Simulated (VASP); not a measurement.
# Rh (Im-3m) in VASP: notebook, part 2 of 2

VASP 6.6.1. The steps go on from the part before.

## 4. Single point, PBE

The input, INCAR:

```
SYSTEM = Rh
PREC = Accurate
ENCUT = 500
EDIFF = 1E-6
ISMEAR = 0
SIGMA = 0.1
LREAL = .False.
LASPH = .True.
NELM = 120
ALGO = Normal
ISIF = 2
LWAVE = .False.
LCHARG = .False.
GGA = PE
NBANDS = 14
GGA_COMPAT = .False.
```

The input, KPOINTS:

```
regular mesh
0
Gamma
  20 20 20
  0 0 0
```

The input, POSCAR:

```
Rh
1.0
   -1.5349105444      1.5349105444      1.5349105444
    1.5349105444     -1.5349105444      1.5349105444
    1.5349105444      1.5349105444     -1.5349105444
Rh
1
Direct
    0.0000000000      0.0000000000      0.0000000000
```

Potentials or basis: VASP PAW PBE potentials, release 64 (Rh_pv).

On the command line:

```
$ cat potpaw_PBE.64/Rh_pv/POTCAR > POTCAR
$ mpirun -np 1 vasp_std > vasp.out
```

OUTCAR:

```text
SYSTEM = Rh
   PREC = Accurate
   ENCUT = 500
   EDIFF = 1E-6
   ISMEAR = 0
   LREAL = .False.
   LASPH = .True.
   NELM = 120
   ISIF = 2
   GGA = PE

 ion  position               nearest neighbor table
   1  0.000  0.000  0.000-

  LATTYP: Found a body centered cubic cell.
 ALAT       =     3.0698210888

  Lattice vectors:

 A1 = (  -1.5349105444,   1.5349105444,   1.5349105444)
 A2 = (   1.5349105444,  -1.5349105444,   1.5349105444)
 A3 = (   1.5349105444,   1.5349105444,  -1.5349105444)

Analysis of symmetry for initial positions (statically):
=====================================================================
 Subroutine PRICEL returns:
 Original cell was already a primitive cell.

 Routine SETGRP: Setting up the symmetry group for a
 body centered cubic supercell.

 Subroutine GETGRP returns: Found 48 space group operations
 (whereof 48 operations were pure point group operations)
 out of a pool of 48 trial point group operations.

The static configuration has the point symmetry O_h .

[... 167 lines left out ...]
      1     -35.1364      2.00000
      2     -35.1364      2.00000
      3     -35.1364      2.00000
      4       3.4173      2.00000
      5       8.0880      2.00000
      6       8.0880      2.00000
      7       8.0880      2.00000
      8      10.4171      2.00000
      9      10.4171      2.00000
     10      29.2720      0.00000
     11      29.2720      0.00000
     12      29.2720      0.00000
     13      31.9797      0.00000
     14      38.8888      0.00000
[... 377 lines left out ...]
      1     -35.5595      2.00000
      2     -35.2811      2.00000
      3     -35.1583      2.00000
      4       5.7726      2.00000
      5       7.1558      2.00000
      6       8.3000      2.00000
      7       9.9743      2.00000
      8      10.6832      1.96002
      9      11.2174      0.00000
     10      25.1798      0.00000
     11      27.1360      0.00000
     12      30.9796      0.00000
     13      31.9840      0.00000
     14      33.0344      0.00000

 [... further k-points ...]

------------------------ aborting loop because EDIFF is reached ----------------------------------------

  FORCE on cell =-STRESS in cart. coord.  units (eV):
  Direction    XX          YY          ZZ          XY          YZ          ZX
  --------------------------------------------------------------------------------------
  -------------------------------------------------------------------------------------
  Total        0.0079217      0.0079217      0.0079217     -0.0000000     -0.0000000     -0.0000000
  in kB        0.8774466      0.8774466      0.8774466     -0.0000000     -0.0000000     -0.0000000
  external PRESSURE =       0.8774466 kB  Pullay stress =       0.0000000 kB

 VOLUME and BASIS-vectors are now :
 -----------------------------------------------------------------------------
  energy-cutoff  :      500.00
  volume of cell :       14.46
      direct lattice vectors                 reciprocal lattice vectors
    -1.534910544  1.534910544  1.534910544     0.000000000  0.325751883  0.325751883
     1.534910544 -1.534910544  1.534910544     0.325751883  0.000000000  0.325751883
     1.534910544  1.534910544 -1.534910544     0.325751883  0.325751883  0.000000000

 POSITION                                       TOTAL-FORCE (eV/Angst)
 -----------------------------------------------------------------------------------
      0.00000      0.00000      0.00000        -0.000000      0.000000     -0.000000
 -----------------------------------------------------------------------------------
    total drift:                                0.000000     -0.000000      0.000000

  FREE ENERGIE OF THE ION-ELECTRON SYSTEM (eV)
  ---------------------------------------------------
  free  energy   TOTEN  =        -6.9131083033 eV

  energy  without entropy=       -6.8996982929  energy(sigma->0) =       -6.90640330
```

OSZICAR:

```text
N       E                     dE             d eps       ncg     rms          rms(c)
DAV:   1     0.119188807538E+03    0.11919E+03   -0.85894E+03  7176   0.110E+03
DAV:   2    -0.574750085034E+01   -0.12494E+03   -0.11962E+03  7894   0.335E+02
DAV:   3    -0.731878216889E+01   -0.15713E+01   -0.15672E+01  8782   0.413E+01
DAV:   4    -0.732523746779E+01   -0.64553E-02   -0.64544E-02  8386   0.270E+00
DAV:   5    -0.732530011554E+01   -0.62648E-04   -0.62648E-04  8648   0.235E-01    0.924E+00
DAV:   6    -0.692753324257E+01    0.39777E+00   -0.74072E-01  7732   0.113E+01    0.351E+00
DAV:   7    -0.691577548482E+01    0.11758E-01   -0.15079E-02  8812   0.130E+00    0.173E+00
DAV:   8    -0.691318830275E+01    0.25872E-02   -0.30598E-03  7486   0.723E-01    0.142E-01
DAV:   9    -0.691310721072E+01    0.81092E-04   -0.93250E-05  8440   0.133E-01    0.115E-02
DAV:  10    -0.691310826830E+01   -0.10576E-05   -0.26920E-06  8204   0.195E-02    0.183E-03
DAV:  11    -0.691310830333E+01   -0.35034E-07   -0.15959E-07  4010   0.519E-03
   1 F= -.69131083E+01 E0= -.69064033E+01  d E =-.134100E-01
```

Wall time 27 s (1 thread of Intel Xeon 8481C, shared host); peak memory 0.16 GiB.

Results:

| Property | Result |
| --- | --- |
| Free energy | -6.9131 eV |
| Pressure | 0.1 GPa |
| Band gap on the k mesh | zero (an odd number of electrons rules out a gap without spin polarisation) |

Levels at points of the mesh, in eV from the Fermi level:
| k point | band 5 | band 6 | band 7 | band 8 | band 9 | band 10 |
| --- | --- | --- | --- | --- | --- | --- |
| (0.00, 0.00, 0.00) | -2.74 | -2.74 | -2.74 | -0.41 | -0.41 | 18.44 |
| (0.50, 0.00, 0.00) | -4.18 | -0.47 | -0.09 | 1.36 | 1.53 | 9.02 |
| (0.50, 0.50, 0.50) | -5.51 | 1.05 | 1.05 | 1.05 | 9.34 | 9.34 |

## 5. The runs side by side

```csv
task,cell,k mesh,gap on the mesh (eV),pressure (GPa)
relaxation of cell and atoms,"relaxed from a = 2.659 Å, angles 109.5°, 1 atom",20 × 20 × 20,none,0.0
single point,"a = 2.617 Å, angles 109.5°, 1 atom",8 × 8 × 8,none,12.6
single point,"a = 2.659 Å, angles 109.5°, 1 atom",20 × 20 × 20,none,0.1
```

Alike in all rows: level PBE; potentials or basis VASP PAW PBE potentials, release 64 (Rh_pv); no spin polarisation; cutoff (eV) 500; smearing gaussian 0.1 eV.

Caveats: some runs use coarse meshes.

Total energies depend on the potentials used, so only differences within one code and one set of settings carry meaning.
